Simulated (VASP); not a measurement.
A run of VASP 6.6.1 is set up as follows.

The input POSCAR:

```
BeTe
1.0
   -0.0428536366      2.8286228760      2.8286228760
    2.8286228760     -0.0428536366      2.8286228760
    2.7857692395      2.7857692395      0.0000000000
Be Te
1 1
Direct
   -0.0016618570     -0.0016618570      0.0016618570
    0.2516618570      0.2516618570      0.2483381430
```

File INCAR.step1:

```
PREC     = Accurate       # precision mode
ENCUT    = 520            # plane-wave cutoff, eV
EDIFF    = 1E-5           # SCF threshold, eV
ISMEAR   = 0              # smearing method
SIGMA    = 0.01           # smearing width, eV
LREAL    = False          # projectors in reciprocal space
LASPH    = True           # aspherical terms in the spheres
NELM     = 80             # most SCF steps
ALGO     = Normal         # electronic algorithm
ISIF     = 2              # what is computed and relaxed
LWAVE    = True           # write WAVECAR
LCHARG   = False          # write CHGCAR
GGA      = PE             # functional
NBANDS   = 11             # bands
```

Contents of INCAR.step2:

```
PREC     = Accurate       # precision mode
ENCUT    = 520            # plane-wave cutoff, eV
EDIFF    = 1E-6           # SCF threshold, eV
ISMEAR   = 0              # smearing method
SIGMA    = 0.01           # smearing width, eV
LREAL    = False          # projectors in reciprocal space
LASPH    = True           # aspherical terms in the spheres
NELM     = 80             # most SCF steps
ALGO     = Normal         # electronic algorithm
ISIF     = 2              # what is computed and relaxed
LWAVE    = False          # write WAVECAR
LCHARG   = False          # write CHGCAR
GGA      = PE             # functional
LHFCALC  = True           # exact exchange
HFSCREEN = 0.2079         # screening, 1/A
PRECFOCK = Normal       
ISTART   = 1            
NBANDS   = 11             # bands
```

File KPOINTS:

```
regular mesh
0
Gamma
  6 6 6
```

Potentials or basis: VASP PAW PBE potentials, release 64 (Be, Te).

Run with:

```console
$ cat potpaw_PBE.64/Be/POTCAR potpaw_PBE.64/Te/POTCAR > POTCAR
$ cp INCAR.step1 INCAR
$ mpirun -np 1 vasp_std > vasp.out
$ cp INCAR.step2 INCAR
$ mpirun -np 1 vasp_std > vasp.out
```

Task: Predict the pressure.

Result: -0.9 GPa.

Task: Predict the band gap on the k mesh.

Result: 2.50 eV (least direct gap 4.12 eV).

Stress tensor (GPa, compression positive):
```
-0.89  1.58  0.00
 1.58 -0.89  0.00
 0.00  0.00 -0.95
```

Caveat: the cell differs from its parent crystal (shear xy strain -3.0%); the PAW data sets were made with another functional, which shifts forces and pressure a little; spin-orbit coupling is left out, which moves the levels of the heavy elements. A k mesh can miss the band edges.

Timing: the HSE06 single point behind this (2 atoms in its input) took 63 min on one MPI rank of Intel Xeon 8259CL. The host was shared with other jobs, which can slow a run.
